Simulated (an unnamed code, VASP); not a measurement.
**One calculation of AlGa2P3, two programs**

INCAR

```
  PREC = Accurate
  ENCUT = 500
  EDIFF = 1E-7
  ISMEAR = 0
  SIGMA = 0.02
  LREAL = False
  LASPH = True
  NELM = 120
  ALGO = Normal
  ISIF = 3
  LWAVE = False
  LCHARG = False
  GGA = PE
  IBRION = 2
  NSW = 100
  EDIFFG = -0.01
  GGA_COMPAT = False
  NELMIN = 4
  KPAR = 4
```

The input KPOINTS:

```
regular mesh
0
Gamma
  12 12 2
```

File POSCAR:

```
AlGa2P3
1.0
    3.8831226795      0.0000000000      0.0000000000
   -1.9415613398      3.3628828865      0.0000000000
    0.0000000000      0.0000000000     19.1776970307
Al Ga P
2 4 6
Direct
    0.6666666667      0.3333333333      0.8329962980
    0.3333333333      0.6666666667      0.3329962980
    0.6666666667      0.3333333333      0.1667807533
    0.6666666667      0.3333333333      0.5000744371
    0.3333333333      0.6666666667      0.0000744371
    0.3333333333      0.6666666667      0.6667807533
    0.6666666667      0.3333333333      0.2916068122
    0.6666666667      0.3333333333      0.6247877114
    0.6666666667      0.3333333333      0.9577539980
    0.3333333333      0.6666666667      0.1247877114
    0.3333333333      0.6666666667      0.4577539980
    0.3333333333      0.6666666667      0.7916068122
```

Input for the unnamed code:

```yaml
crystal:
  lattice:
    - [3.8831226795, 0.0, 0.0]
    - [-1.9415613398, 3.3628828865, 0.0]
    - [0.0, 0.0, 19.1776970307]
  atoms:
    - { symbol: Al, position: [0.6666666667, 0.3333333333, 0.832996298] }
    - { symbol: Al, position: [0.3333333333, 0.6666666667, 0.332996298] }
    - { symbol: Ga, position: [0.6666666667, 0.3333333333, 0.1667807533] }
    - { symbol: Ga, position: [0.6666666667, 0.3333333333, 0.5000744371] }
    - { symbol: Ga, position: [0.3333333333, 0.6666666667, 7.44371e-05] }
    - { symbol: Ga, position: [0.3333333333, 0.6666666667, 0.6667807533] }
    - { symbol: P, position: [0.6666666667, 0.3333333333, 0.2916068122] }
    - { symbol: P, position: [0.6666666667, 0.3333333333, 0.6247877114] }
    - { symbol: P, position: [0.6666666667, 0.3333333333, 0.957753998] }
    - { symbol: P, position: [0.3333333333, 0.6666666667, 0.1247877114] }
    - { symbol: P, position: [0.3333333333, 0.6666666667, 0.457753998] }
    - { symbol: P, position: [0.3333333333, 0.6666666667, 0.7916068122] }
basis:
  ecutwfc: 420
kpoints:
  mp_grid: { grid: [12, 12, 2] }
hamiltonian:
  xc: pbe
scf:
  occupations: { method: gaussian, width: 0.02 }
output:
  forces: true
  stress: true
  eigenvalues: true
relax:
  adjacent_minimum: "off"
  f_tol: 0.01
  max_steps: 80
  cell: { stress_tol: 0.05 }
```

Alike in both runs: task relaxation of cell and atoms; functional PBE; k mesh 12 × 12 × 2; occupations gaussian, width 0.02 eV; no spin polarisation.

|  | VASP | unnamed code |
| --- | --- | --- |
| version | VASP 6.6.1 | unnamed code |
| potentials or method | VASP PAW PBE potentials, release 64 (Al, Ga_d, P) | scalar-relativistic, plane waves, PAW |
| plane-wave cutoff (eV) | 500 | 420 |
| valence electrons in the cell | 88 | 88 |

|  | VASP | unnamed code | unnamed code less VASP |
| --- | --- | --- | --- |
| gap on the k mesh at the Fermi level, each at its own relaxed structure (eV) | 1.42 | 1.42 | +0.001 |
| relaxed volume (Å³/atom) | 20.86 | 20.87 | +0.006 |
| relaxed length of the cell vector where the two differ most in proportion (Å) | 3.883 | 3.883 | +0.0004 |

Run times:

- unnamed code: 132 s of wall time on 1 thread of an AMD EPYC 7R43 (Zen 3), started by `dft run input.yaml --threads 1 --pin off --max-ram 2560MiB --backend cpu --events-out ev --progress --plain --runs-dir out`.

Each run was timed once on a shared host, so it is rough. The unnamed code's time covers its whole relaxation, of 2 steps. The unnamed code was a development build. These times show the scale of the cost.
